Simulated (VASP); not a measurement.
## Ti3C: relaxation of the atoms with PBE

The system is Ti3C, a slab with vacuum.

```
Ti C
1.0
     2.81920    0.00000    0.00000
    -0.93973    2.65797    0.00000
     0.00000    0.00000   19.82638
Ti C
3 1
Direct
  0.50000 0.50000 0.20175
  0.00000 0.00000 0.31117
  0.50000 0.50000 0.41996
  0.66667 0.33333 0.50882
```

```yaml
Program: VASP 6.6.1
Task: relaxation of the atoms
Functional: PBE
Potentials_or_basis: VASP PAW PBE potentials, release 64 (Ti_sv, C)
Cutoff: 520 eV
k_mesh: 10 × 10 × 1
Occupations: gaussian, width 0.1 eV
Spin: no spin polarisation
Dipole_correction: yes
Atoms_held_fixed_from_0: "[0, 1, 2]"
Further_INCAR_settings: ALGO = Normal; EDIFF = 1e-06; IBRION = 2; EDIFFG = -0.025; NSW = 36
Atoms_held_along_some_axes_from_0: atom 3 along a and b
```

```json
{
 "Energy gained by relaxing": "13.7 meV/atom",
 "Ionic steps": "3",
 "Band gap on the k mesh": "zero (bands 20 and 21 overlap by 0.49 eV)"
}
```

Step by step:
| step | energy change (eV) | largest force on free atoms (eV/Å) | pressure (GPa) |
| --- | --- | --- | --- |
| 1 | 0.0000 | 0.9538 | -0.90 |
| 2 | -0.0359 | 0.5943 | -0.45 |
| 3 | -0.0547 | 0.0116 | 0.24 |

Final structure:
```cif
data_structure
_symmetry_space_group_name_H-M 'P 1'
_symmetry_Int_Tables_number 1
_cell_length_a 2.8192
_cell_length_b 2.8192
_cell_length_c 19.8264
_cell_angle_alpha 90.000
_cell_angle_beta 90.000
_cell_angle_gamma 109.471
_cell_volume 148.57
loop_
_atom_site_label
_atom_site_type_symbol
_atom_site_fract_x
_atom_site_fract_y
_atom_site_fract_z
_atom_site_occupancy
Ti1 Ti 0.50000 0.50000 0.20175 1
Ti2 Ti 0.00000 0.00000 0.31117 1
Ti3 Ti 0.50000 0.50000 0.41996 1
C1 C 0.66667 0.33333 0.50337 1
```

Levels at points of the mesh, in eV from the Fermi level:
| k point | band 18 | band 19 | band 20 | band 21 | band 22 | band 23 |
| --- | --- | --- | --- | --- | --- | --- |
| (0.00, 0.00, 0.00) | -0.41 | -0.02 | 0.07 | 0.79 | 0.91 | 1.17 |
| (0.50, 0.00, 0.00) | -0.53 | -0.37 | -0.15 | 0.08 | 0.56 | 1.17 |
| (0.50, 0.50, 0.00) | -0.93 | -0.73 | -0.67 | 0.30 | 0.55 | 1.83 |

Wall time 12 min on 1 thread of Intel Xeon 8481C (shared host), peak memory 0.34 GiB.
